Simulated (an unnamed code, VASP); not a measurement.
# AlCu3: VASP beside the unnamed code

```
Al Cu
1.0
     3.64182    0.00000    0.00000
     0.00000    3.64182    0.00000
     0.21851    0.00000    3.64182
Al Cu
1 3
Direct
  0.00000 0.00000 0.00000
  0.50000 0.50000 0.00000
  0.50000 0.00000 0.50000
  0.00000 0.50000 0.50000
```

Change from the starting cell: shear of c along a, cell held, atoms relaxed: +6.0 %.

Alike in both runs: task single point; functional r2SCAN; k mesh 14 × 14 × 14; occupations gaussian, width 0.1 eV; no spin polarisation.

```csv
,VASP,unnamed code
version,VASP 6.6.1,unnamed code
potentials or method,"VASP PAW PBE potentials, release 64 (Al, Cu)","scalar-relativistic, plane waves, PAW"
plane-wave cutoff (eV),520,500
valence electrons in the cell,36,60
```

```tsv
	VASP	unnamed code	unnamed code less VASP
gap on the k mesh at the Fermi level (eV)	none	none	-
pressure (GPa)	0.8	0.5	-0.33
traceless stress, the component that is largest in VASP (GPa)	-6.11	-6.10	+0.008
```

VASP's potentials were made for PBE, not for r2SCAN. A gap of «none» marks a metal or a gap that the smearing closes. VASP's potentials hold 36 valence electrons a cell and the unnamed code's 60, so a difference there can come from the potentials and not from the codes.

Run times:

- unnamed code: 5.6 min of wall time on 1 thread of an Intel Xeon at 2.5 GHz (Skylake/Cascade Lake), started by `dft run input.yaml --threads 1 --pin off --max-ram 2560MiB --backend cpu --events-out ev --progress --plain --runs-dir out`.

Each time is that of a single run on a shared host, so it is rough. A time includes anything else that the run computed. The unnamed code was a development build.
